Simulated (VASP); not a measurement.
A run of VASP 6.6.1 is set up as follows.

Contents of INCAR:

```
PREC = Accurate ; ENCUT = 600
EDIFF = 1E-6 ; ISMEAR = -1
SIGMA = 0.1 ; LREAL = False
LASPH = True ; NELM = 80
ALGO = Normal ; ISIF = 3
LWAVE = False ; LCHARG = False
IBRION = 2 ; NSW = 60
EDIFFG = -0.01
```

Contents of KPOINTS:

```
Automatic mesh
0
Gamma
  6 6 6
```

File POSCAR:

```
WCl2
1.0
    1.8331950000      3.1751820000      0.0000000000
   -1.8331950000      3.1751820000      0.0000000000
   -1.8331950000      1.0583910000      6.0106440000
W Cl
1 2
Direct
    0.0000000000      0.0000000000      0.0000000000
    0.2500000000      0.5000000000      0.7500000000
    0.7500000000      0.5000000000      0.2500000000
```

Potentials or basis: VASP PAW LDA potentials, release 64 (W_sv, Cl).

Command:

```sh
$ cat potpaw_LDA.64/W_sv/POTCAR potpaw_LDA.64/Cl/POTCAR > POTCAR
$ mpirun -np 1 vasp_std > vasp.out
```

(1) What does it give for the relaxed volume?

(2) Estimate the band gap on the k mesh.

## Answers

(1) 17.46 Å³/atom.

(2) zero (bands 14 and 15 overlap by 2.18 eV).

Caveat: the volume moved by over 15 % at a fixed basis, so the end points are rough; spin-orbit coupling is left out, which moves the levels of the heavy elements.

Timing: the LDA cell relaxation behind this (3 atoms in its input) took 8.5 min on one MPI rank of Intel Xeon 8481C. The host was shared, so the time is rough.
